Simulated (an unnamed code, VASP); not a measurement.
# AlRu: VASP beside the unnamed code

File INCAR:

```
SYSTEM = AlRu
PREC = Accurate ; ENCUT = 520
EDIFF = 1E-7 ; ISMEAR = 0
SIGMA = 0.15 ; LREAL = .False.
LASPH = .True. ; NELM = 60
ALGO = Fast ; ISIF = 2
LWAVE = .False. ; LCHARG = .False.
GGA = PS ; NBANDS = 25
```

The input KPOINTS:

```
Automatic mesh
0
Gamma
  16 16 8
  0 0 0
```

The input POSCAR:

```
AlRu
1.0
    2.9763250904      0.0000000000      0.0000000000
    0.0000000000      2.9763250904      0.0000000000
    0.0000000000      0.0000000000      5.9526501809
Al Ru
2 2
Direct
    0.0000000000      0.0000000000     -0.0049053781
    0.0000000000      0.0000000000      0.5049053781
    0.4793033361      0.5000000000      0.2500000000
    0.5206966639      0.5000000000      0.7500000000
```

Input for the unnamed code:

```yaml
crystal:
  lattice:
    - [2.9763250904, 0.0, 0.0]
    - [0.0, 2.9763250904, 0.0]
    - [0.0, 0.0, 5.9526501809]
  atoms:
    - { symbol: Al, position: [0.0, 0.0, -0.0049053781] }
    - { symbol: Al, position: [0.0, 0.0, 0.5049053781] }
    - { symbol: Ru, position: [0.4793033361, 0.5, 0.25] }
    - { symbol: Ru, position: [0.5206966639, 0.5, 0.75] }
basis:
  ecutwfc: 420
kpoints:
  mp_grid: { grid: [16, 16, 8] }
hamiltonian:
  xc: pbesol
  pseudopotentials: { kind: paw, paw: { folder: soft_1 } }
scf:
  occupations: { method: gaussian, width: 0.15 }
output:
  forces: true
  stress: true
  eigenvalues: true
```

Change from the starting cell: mode 4 frozen in at -0.062 Å and mode 12 at -0.029 Å (largest displacements).

Alike in both runs: task single point; functional PBEsol; k mesh 16 × 16 × 8; occupations gaussian, width 0.15 eV; no spin polarisation.

```csv
,VASP,unnamed code
version,VASP 6.6.1,unnamed code
potentials or method,"VASP PAW PBE potentials, release 64 (Al, Ru_pv)","scalar-relativistic, plane waves, PAW"
plane-wave cutoff (eV),520,420
valence electrons in the cell,34,38
```

|  | VASP | unnamed code | unnamed code less VASP |
| --- | --- | --- | --- |
| gap on the k mesh at the Fermi level (eV) | none | none | - |
| pressure (GPa) | 0.6 | 0.4 | -0.14 |
| traceless stress, the component that is largest in VASP (GPa) | -0.14 | -0.14 | +0.004 |
| rms of the force components (eV/Å) | 0.287 | 0.285 | -0.0023 |

VASP's potentials were made for PBE, not for PBEsol, and the unnamed code warns of the same on its side. Atom by atom the forces differ by 0.002 eV/Å (rms over components). A gap of «none» marks a metal or a gap that the smearing closes. The functional is the same, so the differences come from potentials, cutoffs and numerics. VASP's potentials hold 34 valence electrons a cell and the unnamed code's 38, so a difference there can come from the potentials and not from the codes.

Cost of the runs:

- unnamed code: 44 s of wall time on 2 threads of an Arm Neoverse N1, started by `dft run input.yaml --threads 2 --pin off --max-ram 4096MiB --backend cpu --events-out ev --progress --plain --runs-dir out`.

Each run was timed once on a host shared with other jobs, which can slow it. A run may also have computed things that aren't shown. The unnamed code was a development build. These times show the scale of the cost.
